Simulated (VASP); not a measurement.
Runs of VASP 6.6.1 on Ge. The structure is that of space group Fd-3m (No. 227), or close to it. The cells are those of the table. 

```csv
task,level,potentials or basis,cell,cutoff (eV),smearing,gap on the mesh (eV),pressure (GPa)
electric field gradients,LDA,"VASP PAW LDA potentials, release 64 (Ge_d)","a = 4.074 Å, angles 60.0°, 2 atoms",410,fermi-dirac 0.05 eV,none,-4.7
electric field gradients,PBEsol,"VASP PAW PBE potentials, release 64 (Ge_d)","a = 4.128 Å, angles 60.0°, 2 atoms",410,fermi-dirac 0.05 eV,none,(a)
electric field gradients,r2SCAN,"VASP PAW PBE potentials, release 64 (Ge_d)","a = 4.074 Å, angles 60.0°, 2 atoms",450,tetrahedron,none,-3.1
single point,PBE,"VASP PAW PBE potentials, release 64 (Ge_d)","a = 4.074 Å, angles 60.0°, 2 atoms",500,fermi-dirac 0.05 eV,none,-0.1
```

Alike in all rows: no spin polarisation; k mesh 11 × 11 × 11.

Problem. Fill in the values left out.

Solution. (a) -5.0.

Caveats: semilocal functionals underestimate gaps, and a narrow one can read as zero; the cell stands under tension (at least some runs); the PAW data sets were made with another functional, which shifts forces and pressure a little (at least some runs); tetrahedron occupations give inexact forces and stress in metals (at least some runs).

A k mesh can miss the band edges, and the runs leave out spin-orbit coupling on Ge.

A gap of «none» marks levels without a gap at the run's occupations.

Run times: 4 timed runs behind this (inputs of 2 atoms) took 28 s to 2.4 min of wall time each, on one MPI rank of Intel Xeon (Emerald Rapids) or Intel Xeon 8481C. Of these: PBE single point, 33 s. Launch command: `mpirun -np 1 vasp_std > vasp.out`. The hosts were shared with other jobs, which can slow a run.
